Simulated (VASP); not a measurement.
Wanted: the native input for a VASP 6.6.1 run.

```
Task                               : single point
Functional                         : HSE06
Potentials or basis                : VASP PAW PBE potentials, release 64 (Ba_sv, Zr_sv, Hf_pv, O)
Cutoff                             : 520 eV
k mesh                             : 1 × 1 × 1
Occupations                        : fermi-dirac, width 0.05 eV
Spin                               : no spin polarisation
Dipole correction                  : no
Grid for exact exchange (PRECFOCK) : Fast
Further INCAR settings             : LREAL = Auto; ALGO = Normal; EDIFF = 1e-06; NBANDS = 184
Share of exact exchange            : 0.25
Screening parameter                : 0.2079 1/Å
```

Ba4HfZr3O12:

```xyz
40
Lattice="8.3482 0.0000 0.0000 0.0000 8.3482 0.0000 0.0000 0.0000 8.3482" Properties=species:S:1:pos:R:3 pbc="T T T"
Ba    0.0016    0.0018    0.0018
Ba    8.3467    0.0000    4.1728
Ba    8.3448    4.1737    0.0036
Ba    8.3477    4.1700    4.1689
Ba    4.1755    0.0011    0.0049
Ba    4.1800    8.3455    4.1703
Ba    4.1807    4.1739    8.3478
Ba    4.1772    4.1758    4.1735
Zr    2.0887    2.0863    2.0865
Zr    2.0885    2.0861    6.2608
Zr    2.0884    6.2597    2.0869
Zr    2.0887    6.2602    6.2607
Zr    6.2623    2.0856    6.2608
Zr    6.2638    6.2605    6.2610
Hf    6.2617    2.0863    2.0869
Hf    6.2626    6.2605    2.0877
O     2.1804    2.0862    0.0012
O     1.9961    2.0829    4.1727
O     1.9955    6.2602    0.0014
O     2.1866    6.2628    4.1731
O     6.1723    2.0899    0.0078
O     6.3519    2.0835    4.1658
O     6.3553    6.2568    0.0083
O     6.1680    6.2647    4.1662
O     8.3417    2.0789    1.9981
O     0.0006    2.1157    6.3533
O     8.3421    6.2676    2.1841
O     0.0005    6.2322    6.1637
O     4.1837    2.0938    2.1767
O     4.1767    2.0588    6.1693
O     4.1837    6.2519    1.9962
O     4.1772    6.2884    6.3546
O     2.0945    8.3475    2.0846
O     2.0596    8.3475    6.2620
O     2.0808    4.1735    2.0868
O     2.1165    4.1735    6.2613
O     6.2567    8.3474    2.0815
O     6.2919    8.3480    6.2654
O     6.2702    4.1736    2.0909
O     6.2357    4.1738    6.2572
```

One way to write it, as run:

POSCAR

```
Ba4HfZr3O12
1.0
    8.3481670000      0.0000000000      0.0000000000
    0.0000000000      8.3481670000      0.0000000000
    0.0000000000      0.0000000000      8.3481670000
Ba Zr Hf O
8 6 2 24
Direct
    0.0001890000      0.0002160000      0.0002160000
    0.9998260000      0.0000040000      0.4998460000
    0.9995920000      0.4999600000      0.0004280000
    0.9999460000      0.4995120000      0.4993820000
    0.5001680000      0.0001370000      0.0005920000
    0.5007030000      0.9996780000      0.4995430000
    0.5007910000      0.4999770000      0.9999570000
    0.5003740000      0.5002100000      0.4999360000
    0.2502030000      0.2499060000      0.2499330000
    0.2501710000      0.2498900000      0.7499580000
    0.2501680000      0.7498340000      0.2499860000
    0.2502000000      0.7498870000      0.7499500000
    0.7501460000      0.2498310000      0.7499660000
    0.7503190000      0.7499230000      0.7499890000
    0.7500710000      0.2499120000      0.2499850000
    0.7501770000      0.7499280000      0.2500810000
    0.2611890000      0.2499010000      0.0001420000
    0.2391110000      0.2495060000      0.4998310000
    0.2390320000      0.7498860000      0.0001710000
    0.2619230000      0.7501970000      0.4998830000
    0.7393630000      0.2503380000      0.0009380000
    0.7608780000      0.2495750000      0.4990130000
    0.7612760000      0.7494810000      0.0009950000
    0.7388430000      0.7504270000      0.4990520000
    0.9992250000      0.2490210000      0.2393420000
    0.0000750000      0.2534330000      0.7610370000
    0.9992720000      0.7507790000      0.2616260000
    0.0000640000      0.7465330000      0.7383290000
    0.5011480000      0.2508040000      0.2607390000
    0.5003180000      0.2466150000      0.7390030000
    0.5011460000      0.7489000000      0.2391210000
    0.5003750000      0.7532670000      0.7612030000
    0.2508960000      0.9999250000      0.2497120000
    0.2467110000      0.9999220000      0.7501100000
    0.2492540000      0.4999350000      0.2499710000
    0.2535290000      0.4999300000      0.7500200000
    0.7494700000      0.9999120000      0.2493330000
    0.7536820000      0.9999780000      0.7505150000
    0.7510880000      0.4999440000      0.2504650000
    0.7469570000      0.4999700000      0.7495250000
```

INCAR.step1

```
  ALGO = Normal
  EDIFF = 1E-5
  ENCUT = 520
  GGA = PE
  GGA_COMPAT = F
  ISIF = 2
  ISMEAR = -1
  LASPH = T
  LCHARG = F
  LREAL = Auto
  LWAVE = T
  NBANDS = 184
  NELM = 120
  PREC = Accurate
  SIGMA = 0.05
```

INCAR.step2

```
  ALGO = Normal
  EDIFF = 1E-6
  ENCUT = 520
  GGA = PE
  GGA_COMPAT = F
  HFSCREEN = 0.2079
  ISIF = 2
  ISMEAR = -1
  ISTART = 1
  LASPH = T
  LCHARG = F
  LHFCALC = T
  LREAL = Auto
  LWAVE = F
  NBANDS = 184
  NELM = 120
  PREC = Accurate
  PRECFOCK = Fast
  SIGMA = 0.05
```

KPOINTS

```
k-points
0
Gamma
  1 1 1
```

Potentials or basis: VASP PAW PBE potentials, release 64 (Ba_sv, Zr_sv, Hf_pv, O).

Launch:

```console
$ cat potpaw_PBE.64/Ba_sv/POTCAR potpaw_PBE.64/Zr_sv/POTCAR potpaw_PBE.64/Hf_pv/POTCAR potpaw_PBE.64/O/POTCAR > POTCAR
$ cp INCAR.step1 INCAR
$ mpirun -np 1 vasp_gam > vasp.out
$ cp INCAR.step2 INCAR
$ mpirun -np 1 vasp_gam > vasp.out
```

Results of the run:

The pressure is 3.5 GPa and the largest force is 0.136 eV/Å. The band gap on the k mesh is 4.64 eV.

Caveat: the k points lie up to 0.75 Å⁻¹ apart; the PAW data sets were made with another functional, which shifts forces and pressure a little; spin-orbit coupling is left out, which moves the levels of the heavy elements.

Run time: 11 min on 1 thread of AMD EPYC 7R43 64-Core Processor (Zen 3), on a shared host, peak memory 0.82 GiB.
